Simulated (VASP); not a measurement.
# InP3 (R-3m) in VASP: notebook

Runs on InP3. Level: r2SCAN. Tasks: single point.

Everything below comes from runs of VASP 6.6.1. Logs are shortened: lines on timing, memory, paths and dates and some standing lists are left out, and cuts for length are marked.

### 1 The cell of the first run

It takes space group R-3m (No. 166, trigonal). Conventional cell: a = 7.481 Å, b = 7.481 Å, c = 10.114 Å, α = 90.00°, β = 90.00°, γ = 120.00°. In (site symmetry 3m) has 6 P at 2.67 to 2.92 Å within 3.5 Å. P (site symmetry m) has 2 P at 2.21 Å and 2 In at 2.67 to 2.92 Å within 3.0 Å.

### 2 Single point, r2SCAN

The input, POSCAR:

```
InP3
1.0
    3.7405198804      2.1595901599      3.3714435404
   -3.7405198804      2.1595901599      3.3714435404
    0.0000000000     -4.3191803197      3.3714435404
In P
2 6
Direct
    0.2700754950      0.2700754950      0.2700754950
    0.7299245050      0.7299245050      0.7299245050
    0.7982569473      0.2443818931      0.7982569473
    0.7982569473      0.7982569473      0.2443818931
    0.2443818931      0.7982569473      0.7982569473
    0.2017430527      0.7556181069      0.2017430527
    0.7556181069      0.2017430527      0.2017430527
    0.2017430527      0.2017430527      0.7556181069
```

The input, INCAR.step1:

```
  PREC = Accurate
  ENCUT = 550
  ISMEAR = 0
  SIGMA = 0.01
  LREAL = F
  LASPH = T
  NELM = 120
  NBANDS = 38
  GGA = PE
  ALGO = Normal
  EDIFF = 1E-5
  LWAVE = T
  LCHARG = F
  GGA_COMPAT = F
```

The input, INCAR.step2:

```
  PREC = Accurate
  ENCUT = 550
  EDIFF = 1E-6
  ISMEAR = 0
  SIGMA = 0.01
  LREAL = F
  LASPH = T
  NELM = 120
  ALGO = Normal
  ISIF = 2
  LWAVE = F
  LCHARG = T
  METAGGA = R2SCAN
  LMIXTAU = T
  LELF = T
  LVHAR = T
  NBANDS = 38
  ISTART = 1
  GGA_COMPAT = F
```

The input, KPOINTS:

```
regular mesh
0
Gamma
  6 6 6
```

Potentials or basis: VASP PAW PBE potentials, release 64 (In_d, P).

Started as:

```sh
$ cat potpaw_PBE.64/In_d/POTCAR potpaw_PBE.64/P/POTCAR > POTCAR
$ cp INCAR.step1 INCAR
$ mpirun -np 1 vasp_std > vasp.out
$ cp INCAR.step2 INCAR
$ mpirun -np 1 vasp_std > vasp.out
```

OUTCAR:

```text
PREC = Accurate
   ENCUT = 550
   EDIFF = 1E-6
   ISMEAR = 0
   LREAL = F
   LASPH = T
   NELM = 120
   ISIF = 2
   METAGGA = R2SCAN
   ISTART = 1

 ion  position               nearest neighbor table
   1  0.270  0.270  0.270-   8 2.67   7 2.67   6 2.67   8 2.92   6 2.92   7 2.92
   2  0.730  0.730  0.730-   4 2.67   3 2.67   5 2.67   4 2.92   5 2.92   3 2.92
   3  0.798  0.244  0.798-   7 2.21   8 2.21   2 2.67   2 2.92
   4  0.798  0.798  0.244-   6 2.21   7 2.21   2 2.67   2 2.92
   5  0.244  0.798  0.798-   6 2.21   8 2.21   2 2.67   2 2.92
   6  0.202  0.756  0.202-   5 2.21   4 2.21   1 2.67   1 2.92
   7  0.756  0.202  0.202-   3 2.21   4 2.21   1 2.67   1 2.92
   8  0.202  0.202  0.756-   3 2.21   5 2.21   1 2.67   1 2.92

  LATTYP: Found a trigonal (rhomboedric) cell.
 ALAT       =     5.4792289768
 COS(alpha) =     0.0679160487

  Lattice vectors:

 A1 = (   3.7405198804,   2.1595901599,   3.3714435404)
 A2 = (  -3.7405198804,   2.1595901599,   3.3714435404)
 A3 = (   0.0000000000,  -4.3191803197,   3.3714435404)

Analysis of symmetry for initial positions (statically):
=====================================================================
 Subroutine PRICEL returns:
 Original cell was already a primitive cell.

 Routine SETGRP: Setting up the symmetry group for a
 trigonal (rhombohedral) supercell.

 Subroutine GETGRP returns: Found 12 space group operations
 (whereof 12 operations were pure point group operations)
 out of a pool of 12 trial point group operations.

The static configuration has the point symmetry D_3d.

Analysis of symmetry for dynamics (positions and initial velocities):
=====================================================================
 Subroutine PRICEL returns:
 Original cell was already a primitive cell.

 Routine SETGRP: Setting up the symmetry group for a
 trigonal (rhombohedral) supercell.

 Subroutine GETGRP returns: Found 12 space group operations
 (whereof 12 operations were pure point group operations)
 out of a pool of 12 trial point group operations.

The dynamic configuration has the point symmetry D_3d.

 Subroutine INISYM returns: Found 12 space group operations
 (whereof 12 operations are pure point group operations),
 and found     1 'primitive' translations

----------------------------------------------------------------------------------------

                                     Primitive cell

  volume of cell :     163.4069

  direct lattice vectors                    reciprocal lattice vectors
     3.740519880  2.159590160  3.371443540     0.133671259  0.077175137  0.098869618
    -3.740519880  2.159590160  3.371443540    -0.133671259  0.077175137  0.098869618
     0.000000000 -4.319180320  3.371443540     0.000000000 -0.154350274  0.098869618

  length of vectors
     5.479228977  5.479228977  5.479228977     0.183300869  0.183300869  0.183300869

  position of ions in fractional coordinates (direct lattice)
     0.270075495  0.270075495  0.270075495
     0.729924505  0.729924505  0.729924505
     0.798256947  0.244381893  0.798256947
     0.798256947  0.798256947  0.244381893
     0.244381893  0.798256947  0.798256947
     0.201743053  0.755618107  0.201743053
     0.755618107  0.201743053  0.201743053
     0.201743053  0.201743053  0.755618107

  ion indices of the primitive-cell ions
   primitive index   ion index
                 1           1
                 2           2
                 3           3
                 4           4
                 5           5
                 6           6
                 7           7
                 8           8

----------------------------------------------------------------------------------------

 KPOINTS: regular mesh

Automatic generation of k-mesh.
 Grid dimensions read from file:
 generate k-points for:    6    6    6

 Generating k-lattice:

  Cartesian coordinates                     Fractional coordinates (reciprocal lattice)
     0.022278543  0.012862523  0.016478270     0.166666667 -0.000000000  0.000000000
    -0.022278543  0.012862523  0.016478270    -0.000000000  0.166666667  0.000000000
     0.000000000 -0.025725046  0.016478270     0.000000000  0.000000000  0.166666667

  Length of vectors
     0.030550145  0.030550145  0.030550145

  Shift w.r.t. Gamma in fractional coordinates (k-lattice)
     0.000000000  0.000000000  0.000000000

 Subroutine IBZKPT returns following result:
 ===========================================

 Found     32 irreducible k-points:

 Following reciprocal coordinates:
            Coordinates               Weight
  0.000000  0.000000  0.000000      1.000000
  0.166667  0.000000  0.000000      6.000000
  0.333333  0.000000  0.000000      6.000000
  0.500000  0.000000  0.000000      3.000000
  0.166667  0.166667  0.000000      6.000000
  0.333333  0.166667  0.000000     12.000000
[... 16 lines left out ...]
  0.500000  0.500000  0.166667      6.000000
 -0.333333  0.500000  0.166667     12.000000
 [... further k-points ...]
   k-points           NKPTS =     32   k-points in BZ     NKDIM =     32   number of bands    NBANDS=     38
   number of dos      NEDOS =    301   number of ions     NIONS =      8
   total plane-waves  NPLWV =  74088
   dimension x,y,z NGX =    42 NGY =   42 NGZ =   42
   dimension x,y,z NGXF=    84 NGYF=   84 NGZF=   84
   ions per type =               2   6
   NGX,Y,Z   is equivalent  to a cutoff of  12.74, 12.74, 12.74 a.u.
   NGXF,Y,Z  is equivalent  to a cutoff of  25.49, 25.49, 25.49 a.u.
 SYSTEM =  unknown system
   PREC   = accura    normal or accurate (medium, high low for compatibility)
   ISTART =      1    job   : 0-new  1-cont  2-samecut
   ICHARG =      0    charge: 1-file 2-atom 10-const
   ISPIN  =      1    spin polarized calculation?
   LNONCOLLINEAR =      F non collinear calculations
   LSORBIT =      F    spin-orbit coupling
   LASPH  =      T    aspherical Exc in radial PAW
   ENCUT  =  550.0 eV  40.42 Ry    6.36 a.u.  10.48 10.48 10.48*2*pi/ulx,y,z
   NELM   =    120;   NELMIN=  2; NELMDL=  0     # of ELM steps
   EDIFF  = 0.1E-05   stopping-criterion for ELM
   LREAL  =      F    real-space projection
   EDIFFG = 0.1E-04   stopping-criterion for IOM
   NSW    =      0    number of steps for IOM
   IBRION =     -1    ionic relax: 0-MD 1-quasi-New 2-CG
   NFREE  =      0    steps in history (QN), initial steepest desc. (CG)
   ISIF   =      2    stress and relaxation
   ISYM   =      2    0-nonsym 1-usesym 2-fastsym
   POTIM  = 0.5000    time-step for ionic-motion
   TEBEG  =    0.0;   TEEND  =   0.0 temperature during run
   PSTRESS=    0.0 pullay stress
   NELECT =      56.0000    total number of electrons
   NUPDOWN=      -1.0000    fix difference up-down
   EMIN   =  10.00;   EMAX   =-10.00  energy-range for DOS
   EFERMI =   0.00;   METHOD = LEGACY
   ISMEAR =     0;   SIGMA  =   0.01  broadening in eV -4-tet -1-fermi 0-gaus
   EFERMI_NEDOS =   21; number of points for ismear=-14 and -15
   IALGO  =     38    algorithm
   IMIX   =      4    mixing-type and parameters
     AMIX     =   0.40;   BMIX     =  1.00
     AMIX_MAG =   1.60;   BMIX_MAG =  1.00
  volume/ion in A,a.u.               =      20.43       137.84
  Fermi-wavevector in a.u.,A,eV,Ry     =   1.145638  2.164942 17.857458  1.312486
  Thomas-Fermi vector in A             =   2.282325
   LORBIT       =      0    0 simple, 1 ext, 2 COOP (PROOUT), +10 PAW based schemes
   METAGGA = R2SCAN    functional components
   LHFCALC =     F    Hartree Fock is set to
   AEXX    =    0.0000 exact exchange contribution
   IVDW    =     0    specifies the selected vdW correction
   LEPSILON=     F    determine dielectric tensor
   LRPA    =     F    only Hartree local field effects (RPA)
 non-spin polarized calculation
 Gauss-broadening in eV      SIGMA  =   0.01
  energy-cutoff  :      550.00
  volume of cell :      163.41
 maximum number of plane-waves:      4831
 NGX is ok and might be reduce to    42

 number of electron      56.0000016 magnetization

 Free energy of the ion-electron system (eV)
  ---------------------------------------------------
  ext. energy  EPLUGINS =         0.00000000
  ---------------------------------------------------
  free energy    TOTEN  =      -100.15473699 eV

  energy without entropy =     -100.15469109  energy(sigma->0) =     -100.15471404

 E-fermi :   6.2789     XC(G=0): -10.5595

 val. band max:        6.2677256903   @ k =   0.5000   0.5000   0.0000
 cond. band min:       6.2890658569   @ k =   0.5000   0.5000   0.5000
 fundamental gap:      0.0213401666
 Fermi energy:         6.2788596283

 k-point     1 :       0.0000    0.0000    0.0000
  band No.  band energies     occupation
      1      -8.7014      2.00000
      2      -8.7014      2.00000
      3      -8.5676      2.00000
      4      -8.5676      2.00000
      5      -8.4714      2.00000
      6      -8.4593      2.00000
[... 30 lines left out ...]
     37      12.8694      0.00000
     38      14.0630      0.00000

 k-point     2 :       0.1667    0.0000    0.0000
  band No.  band energies     occupation
      1      -8.7196      2.00000
      2      -8.6925      2.00000
      3      -8.5728      2.00000
      4      -8.5636      2.00000
      5      -8.4823      2.00000
      6      -8.4714      2.00000
[... 30 lines left out ...]
     37      12.2105      0.00000
     38      13.2552      0.00000

 k-point     3 :       0.3333    0.0000    0.0000
  band No.  band energies     occupation
      1      -8.7335      2.00000
      2      -8.6716      2.00000
      3      -8.5864      2.00000
      4      -8.5591      2.00000
      5      -8.4824      2.00000
      6      -8.4734      2.00000
[... 30 lines left out ...]
     37      12.0892      0.00000
[... 781 lines left out ...]
 k-point    23 :       0.5000    0.5000    0.1667
  band No.  band energies     occupation
      1      -8.7079      2.00000
      2      -8.5867      2.00000
      3      -8.5519      2.00000
      4      -8.5419      2.00000
      5      -8.5137      2.00000
      6      -8.4690      2.00000
[... 30 lines left out ...]
     37      11.1045      0.00000
     38      11.2182      0.00000

 k-point    24 :      -0.3333    0.5000    0.1667
  band No.  band energies     occupation
      1      -8.7246      2.00000
      2      -8.5892      2.00000
      3      -8.5661      2.00000
      4      -8.5470      2.00000
      5      -8.4963      2.00000
      6      -8.4717      2.00000
[... 30 lines left out ...]
     37      11.2742      0.00000
     38      11.4626      0.00000

 [... further k-points ...]

------------------------ aborting loop because EDIFF is reached ----------------------------------------

  FORCE on cell =-STRESS in cart. coord.  units (eV):
  Direction    XX          YY          ZZ          XY          YZ          ZX
  --------------------------------------------------------------------------------------
  -------------------------------------------------------------------------------------
  Total       -0.3653470     -0.3653470     -0.2759491     -0.0000000     -0.0000000      0.0000000
  in kB       -3.5821657     -3.5821657     -2.7056340     -0.0000000     -0.0000000      0.0000000
  external PRESSURE =      -3.2899884 kB  Pullay stress =       0.0000000 kB

 VOLUME and BASIS-vectors are now :
 -----------------------------------------------------------------------------
  energy-cutoff  :      550.00
  volume of cell :      163.41
      direct lattice vectors                 reciprocal lattice vectors
     3.740519880  2.159590160  3.371443540     0.133671259  0.077175137  0.098869618
    -3.740519880  2.159590160  3.371443540    -0.133671259  0.077175137  0.098869618
     0.000000000 -4.319180320  3.371443540     0.000000000 -0.154350274  0.098869618

 POSITION                                       TOTAL-FORCE (eV/Angst)
 -----------------------------------------------------------------------------------
      0.00000      0.00000      2.73163         0.000000      0.000000      0.006919
      0.00000      0.00000      7.38270         0.000000     -0.000000     -0.006919
      2.07178     -1.19614      6.20648         0.051980     -0.030011      0.079391
      0.00000      2.39229      6.20648         0.000000      0.060021      0.079391
     -2.07178     -1.19614      6.20648        -0.051980     -0.030011      0.079391
     -2.07178      1.19614      3.90785        -0.051980      0.030011     -0.079391
      2.07178      1.19614      3.90785         0.051980      0.030011     -0.079391
      0.00000     -2.39229      3.90785         0.000000     -0.060021     -0.079391
 -----------------------------------------------------------------------------------
    total drift:                                0.000000      0.000000     -0.000000

  FREE ENERGIE OF THE ION-ELECTRON SYSTEM (eV)
  ---------------------------------------------------
  free  energy   TOTEN  =      -100.1547369934 eV

  energy  without entropy=     -100.1546910858  energy(sigma->0) =     -100.15471404
```

It took 10 min on 1 thread of Oxide Virtual Turin-like, shared host; peak memory 0.35 GiB.

Results:

| Quantity | Value |
| --- | --- |
| Free energy | -100.1547 eV |
| Pressure | -0.3 GPa |
| Largest force | 0.100 eV/Å |
| Band gap on the k mesh | zero (bands 28 and 29 overlap by 0.33 eV) |

Forces on the atoms (eV/Å):
```
In   0.000  0.000  0.007
In   0.000  0.000 -0.007
P    0.052 -0.030  0.079
P    0.000  0.060  0.079
P   -0.052 -0.030  0.079
P   -0.052  0.030 -0.079
P    0.052  0.030 -0.079
P    0.000 -0.060 -0.079
```

Stress tensor (GPa, compression positive):
```
-0.36  0.00  0.00
 0.00 -0.36  0.00
 0.00  0.00 -0.27
```

Levels at points of the mesh, in eV from the Fermi level:
```csv
k point,band 25,band 26,band 27,band 28,band 29,band 30,band 31,band 32
"(0.00, 0.00, 0.00)",-2.20,-1.91,-0.72,-0.72,-0.11,-0.10,2.60,2.70
"(0.50, 0.00, 0.00)",-2.52,-1.45,-1.11,-1.00,0.77,2.82,3.16,3.35
"(0.50, 0.50, 0.00)",-1.30,-0.75,-0.54,-0.01,1.67,1.90,2.66,2.97
"(0.50, 0.50, 0.50)",0.01,0.01,0.23,0.23,2.01,2.08,2.08,2.35
```

Caveat: semilocal functionals underestimate gaps, and a narrow one can read as zero; the PAW data sets were made with another functional, which shifts forces and pressure a little; spin-orbit coupling is left out, which moves the levels of the heavy elements.

(Continued in part 2 of 2.)

The gap in the log of VASP goes by the Fermi energy; the results here count the filled bands.